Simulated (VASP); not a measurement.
# TiGa6: single point with PBE

Crystal: TiGa6.

```xyz
7
Lattice="5.9832 0.0000 0.0000 0.0000 5.9832 0.0000 0.0000 0.0000 5.9832" Properties=species:S:1:pos:R:3 pbc="T T T"
Ti    2.9916    2.9916    2.9916
Ga    4.1569    0.0000    0.0000
Ga    1.8263    0.0000    0.0000
Ga    0.0000    4.1569    0.0000
Ga    0.0000    1.8263    0.0000
Ga    0.0000    0.0000    4.1569
Ga    0.0000    0.0000    1.8263
```

The cell was generated, and may not be a known phase.

| Property | Result |
| --- | --- |
| Program | VASP 6.6.1 |
| Task | single point |
| Functional | PBE |
| Potentials or basis | VASP PAW PBE potentials, release 64 (Ti_sv, Ga_d) |
| Cutoff | 500 eV |
| k mesh | 3 × 3 × 3 |
| Occupations | gaussian, width 0.2 eV |
| Spin | no spin polarisation |
| Dipole correction | no |
| Further INCAR settings | ALGO = Normal; EDIFF = 1e-06; NBANDS = 54 |

* Pressure: 0.5 GPa
* Largest force: 0.013 eV/Å
* Band gap on the k mesh: zero (bands 45 and 46 overlap by 0.07 eV)

Forces in eV/Å, atoms in the order of the input:
```
Ti   0.000  0.000  0.000
Ga   0.013  0.000  0.000
Ga  -0.013  0.000  0.000
Ga   0.000  0.013  0.000
Ga   0.000 -0.013  0.000
Ga   0.000  0.000  0.013
Ga   0.000  0.000 -0.013
```

Levels at points of the mesh, in eV from the Fermi level:
| k point | band 41 | band 42 | band 43 | band 44 | band 45 | band 46 | band 47 | band 48 |
| --- | --- | --- | --- | --- | --- | --- | --- | --- |
| (0.00, 0.00, 0.00) | -3.52 | -0.06 | -0.06 | -0.06 | 0.05 | 0.05 | 0.21 | 0.86 |

Wall time 110 s on 1 thread of Intel(R) Xeon(R) Processor (Emerald Rapids) (shared host), peak memory 0.33 GiB.
